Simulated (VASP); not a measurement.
Set up this calculation in VASP 6.6.1, as the native input.

- Task: single point
- Functional: LDA
- Potentials or basis: VASP PAW LDA potentials, release 64 (Al, O)
- Cutoff: 520 eV
- k mesh: 4 × 2 × 6
- Occupations: gaussian, width 0.01 eV
- Spin: no spin polarisation
- Dipole correction: no
- Further INCAR settings: ALGO = Normal; EDIFF = 1e-06; NBANDS = 35

The structure of Al2O3 lies in POSCAR:

```
Al2O3
1.0
    4.6137800000      0.0000000000      0.0000000000
    0.0000000000      9.5632800000      0.0000000000
    0.0000000000      0.0000000000      3.1198600000
Al O
4 6
Direct
    0.5170200000      0.3245700000      0.5000000000
    0.4829700000      0.6754300000      0.5000000000
    0.0170200000      0.1754300000      0.0000000000
    0.9829800000      0.8245700000      0.0000000000
    0.8763600000      0.2469500000      0.5000000000
    0.0000000000      0.0000000000      0.0000000000
    0.6236400000      0.7469500000      0.0000000000
    0.3763700000      0.2530500000      0.0000000000
    0.1236300000      0.7530500000      0.5000000000
    0.5000000000      0.5000000000      0.5000000000
```

The input as run:

INCAR

```
SYSTEM = Al2O3
PREC = Accurate ; ENCUT = 520
EDIFF = 1E-6 ; ISMEAR = 0
SIGMA = 0.01 ; LREAL = .FALSE.
LASPH = .TRUE. ; NELM = 100
ALGO = Normal ; ISIF = 2
LWAVE = .FALSE. ; LCHARG = .TRUE.
LELF = .TRUE. ; LVHAR = .TRUE.
NBANDS = 35
```

KPOINTS

```
Automatic mesh
0
G
  4 2 6
  0 0 0
```

Potentials or basis: VASP PAW LDA potentials, release 64 (Al, O).

Command:

```bash
$ cat potpaw_LDA.64/Al/POTCAR potpaw_LDA.64/O/POTCAR > POTCAR
$ mpirun -np 1 vasp_std > vasp.out
```

It gave:

```
Pressure               : -5.9 GPa
Largest force          : 0.195 eV/Å
Band gap on the k mesh : 3.35 eV
```

Caveat: the stress differs along the axes, from -9 to -4 GPa.

It took 90 s on 1 thread of Intel(R) Xeon(R) Platinum 8488C (Sapphire Rapids), with other jobs on the host, peak memory 0.23 GiB.
